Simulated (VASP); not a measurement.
InSb, 2 atoms in the cell. Symmetry: Imm2, No. 44, orthorhombic system. Conventional cell: a = 4.589 Å, b = 4.669 Å, c = 6.490 Å, α = 90.00°, β = 90.00°, γ = 90.00°. In (site symmetry mm2) has 4 Sb at 2.82 to 2.83 Å within 3.7 Å. Sb (site symmetry mm2) has 4 In at 2.82 to 2.83 Å within 3.7 Å. 

```yaml
Program: VASP 6.6.1
Task: single point
Functional: r2SCAN
Potentials_or_basis: VASP PAW PBE potentials, release 64 (In_d, Sb)
Cutoff: 550 eV
k_mesh: 10 × 10 × 10
Occupations: gaussian, width 0.01 eV
Spin: no spin polarisation
Dipole_correction: no
Further_INCAR_settings: ALGO = Normal; EDIFF = 1e-06; NBANDS = 16
```

Potentials or basis: VASP PAW PBE potentials, release 64 (In_d, Sb).

Command:

```bash
$ cat potpaw_PBE.64/In_d/POTCAR potpaw_PBE.64/Sb/POTCAR > POTCAR
$ cp INCAR.step1 INCAR
$ mpirun -np 1 vasp_std > vasp.out
$ cp INCAR.step2 INCAR
$ mpirun -np 1 vasp_std > vasp.out
```

Hardware: 1 thread of Oxide Virtual Turin-like Processor (shared host).

Problem. How long does it take, and how much memory?

Solution. It took 16 min on 1 thread of Oxide Virtual Turin-like Processor (shared host), peak memory 0.34 GiB. Counts: k points 171.
